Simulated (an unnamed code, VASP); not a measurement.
## InGaP2: VASP beside the unnamed code

```
In Ga P
1.0
     0.00000    2.79597   -2.79597
    -2.80703   -5.59297   -2.79699
    -5.63463    2.80348    2.80348
In Ga P
2 2 4
Direct
  0.75226 0.50451 0.25513
  0.99730 0.99460 0.99324
  0.24792 0.49583 0.74397
  0.50274 0.00549 0.50562
  0.32189 0.64378 0.45766
  0.55840 0.11679 0.20208
  0.80287 0.60575 0.91889
  0.06662 0.13324 0.67341
```

Alike in both runs: functional LDA; k mesh 8 × 8 × 4; occupations gaussian, width 0.02 eV; no spin polarisation.

The unnamed code relaxed the structure, and its values are those at the end. VASP's run is a single point on that final structure, the one shown.

|  | VASP | unnamed code |
| --- | --- | --- |
| version | VASP 6.6.1 | unnamed code |
| potentials or method | VASP PAW LDA potentials, release 64 (In_d, Ga_d, P), cutoff 500 eV | scalar-relativistic, plane waves, PAW |
| valence electrons in the cell | 72 | 72 |

```csv
,VASP,unnamed code,unnamed code less VASP
gap on the k mesh at the Fermi level (eV),1.05,1.02,-0.028
least direct gap on the mesh (eV),1.05,1.02,-0.028
pressure (GPa),0.1,0.0,-0.06
```

The unnamed code warns that its potentials were made for another functional, while VASP's fit it. LDA's correlation is that of Perdew and Zunger in VASP and of Perdew and Wang (1992) in the unnamed code.

How long it took:

|  | VASP | unnamed code |
| --- | --- | --- |
| wall time | not given | 46 s |
| run on | 1 core | 4 threads |
| processor | Intel Xeon 8259CL | Intel Xeon 6975P-C (Granite Rapids) |
| launch command | `mpirun -np 1 vasp_std > vasp.out` | `dft run input.yaml --threads 4 --pin off --max-ram 12288MiB --backend cpu --events-out ev --progress --plain --runs-dir out` |

Each run was timed once on a shared host, so it is rough. The unnamed code's time covers its whole relaxation, of 5 steps. The unnamed code was a development build. These times show the scale of the cost.
